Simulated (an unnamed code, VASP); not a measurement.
# Two plane-wave programs on TaAs

```
Ta As
1.0
     5.80139   -0.52879   -0.86545
    -0.57180    6.68189   -1.18506
    -0.96042   -1.22923    6.20772
Ta As
6 6
Direct
  0.91578 0.02474 0.63154
  0.63225 0.68366 0.09189
  0.42159 0.00452 0.84860
  0.48621 0.05682 0.34810
  0.98916 0.08589 0.16306
  0.11779 0.68096 0.91339
  0.82059 0.33097 0.95125
  0.30491 0.31334 0.67443
  0.39497 0.36126 0.18973
  0.11410 0.79247 0.35703
  0.87836 0.37460 0.47391
  0.68997 0.74397 0.73265
```

Alike in both runs: task relaxation of cell and atoms; functional PBE; k mesh 4 × 4 × 4; occupations gaussian, width 0.1 eV; no spin polarisation.

```csv
,VASP,unnamed code
version,VASP 6.6.1,unnamed code
potentials or method,"VASP PAW PBE potentials, release 64 (Ta_pv, As)","scalar-relativistic, plane waves, PAW"
plane-wave cutoff (eV),600,420
valence electrons in the cell,96,168
```

```tsv
	VASP	unnamed code	unnamed code less VASP
gap on the k mesh at the Fermi level, each at its own relaxed structure (eV)	none	none	-
relaxed volume (Å³/atom)	18.64	18.61	-0.030
relaxed length of the cell vector where the two differ most in proportion (Å)	5.897	5.885	-0.0114
```

A gap of «none» marks a metal or a gap that the smearing closes. VASP's potentials hold 96 valence electrons a cell and the unnamed code's 168, so a difference there can come from the potentials and not from the codes.

Neither program's run includes spin-orbit coupling.

How long it took:

- unnamed code: 5.5 min of wall time on 2 threads of an Arm Neoverse V1, started by `dft run input.yaml --threads 2 --pin off --max-ram 5120MiB --backend cpu --events-out ev --progress --plain --runs-dir out`.

Each run was timed once on a host shared with other jobs, which can slow it. The unnamed code's time covers its whole relaxation, of 6 steps. The unnamed code was a development build.
